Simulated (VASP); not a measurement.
Wanted: the native input for a VASP 6.6.1 run.

```
Task                   : single point
Functional             : LDA
Potentials or basis    : VASP PAW LDA potentials, release 64 (Al, N)
Cutoff                 : 600 eV
k mesh                 : 9 × 9 × 6
Occupations            : gaussian, width 0.02 eV
Spin                   : no spin polarisation
Dipole correction      : no
Further INCAR settings : ALGO = Normal; EDIFF = 1e-06; NBANDS = 16
```

The structure of AlN lies in POSCAR:

```
AlN
1.0
    3.0886284249      0.0000000000      0.0000000000
   -1.5443142124      2.6748306788      0.0000000000
    0.0000000000      0.0000000000      4.9431608967
Al N
2 2
Direct
    0.3333333333      0.6666666667     -0.0024903996
    0.6666666667      0.3333333333      0.4975096004
    0.3333333333      0.6666666667      0.3794903996
    0.6666666667      0.3333333333      0.8794903996
```

These files were run (other wordings do the same):

INCAR

```
SYSTEM = AlN
PREC = Accurate
ENCUT = 600
EDIFF = 1E-6
ISMEAR = 0
SIGMA = 0.02
LREAL = .False.
LASPH = .True.
NELM = 120
ALGO = Normal
ISIF = 2
LWAVE = .False.
LCHARG = .False.
GGA = CA
NBANDS = 16
GGA_COMPAT = .False.
```

KPOINTS

```
regular mesh
0
Gamma
  9 9 6
  0 0 0
```

Potentials or basis: VASP PAW LDA potentials, release 64 (Al, N).

Run with:

```sh
$ cat potpaw_LDA.64/Al/POTCAR potpaw_LDA.64/N/POTCAR > POTCAR
$ mpirun -np 1 vasp_std > vasp.out
```

It gave:

| Quantity | Value |
| --- | --- |
| Pressure | 0.5 GPa |
| Band gap on the k mesh | 4.42 eV |

It took 26 s on 1 thread of Intel Xeon 8481C (shared host), peak memory 0.17 GiB.
